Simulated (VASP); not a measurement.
Set up this calculation in VASP 6.6.1, as the native input.

```yaml
Task: single point
Functional: PBEsol
Potentials_or_basis: VASP PAW PBE potentials, release 64 (Ga_d)
Cutoff: 520 eV
k_mesh: 7 × 7 × 7
Occupations: fermi-dirac, width 0.1 eV
Spin: no spin polarisation
Dipole_correction: no
Further_INCAR_settings: ALGO = Normal; EDIFF = 1e-06; NBANDS = 62
```

The structure of Ga lies in POSCAR:

```
Ga
1.0
    5.2628635129      0.0000000000      0.0000000000
    0.0000000000      5.2628635129      0.0000000000
    0.0000000000      0.0000000000      5.2628635129
Ga
8
Direct
    1.0000000000      0.0000000000      1.0000000000
    0.5000000000      0.5000000000      0.5000000000
    0.2500000000      1.0000000000      0.5000000000
    0.7500000000      1.0000000000      0.5000000000
    0.5000000000      0.2500000000      0.0000000000
    0.5000000000      0.7500000000      0.0000000000
    0.0000000000      0.5000000000      0.2500000000
    0.0000000000      0.5000000000      0.7500000000
```

These files were run (other wordings do the same):

INCAR

```
ALGO = Normal ; EDIFF = 1E-6
ENCUT = 520 ; GGA = PS
ISIF = 2 ; ISMEAR = -1
LASPH = T ; LCHARG = T
LELF = T ; LREAL = F
LVHAR = T ; LWAVE = F
NBANDS = 62 ; NELM = 80
PREC = Accurate ; SIGMA = 0.1
```

KPOINTS

```
k-points
0
Gamma
  7 7 7
```

Potentials or basis: VASP PAW PBE potentials, release 64 (Ga_d).

Launch:

```sh
$ cat potpaw_PBE.64/Ga_d/POTCAR > POTCAR
$ mpirun -np 1 vasp_std > vasp.out
```

Results of the run:

```json
{"Pressure": "-0.3 GPa", "Band gap on the k mesh": "zero (bands 52 and 53 overlap by 3.56 eV)"}
```

Caveat: the PAW data sets were made with another functional, which shifts forces and pressure a little.

Run time: 2.4 min on 1 thread of Intel Xeon 8481C, on a shared host, peak memory 0.3 GiB.
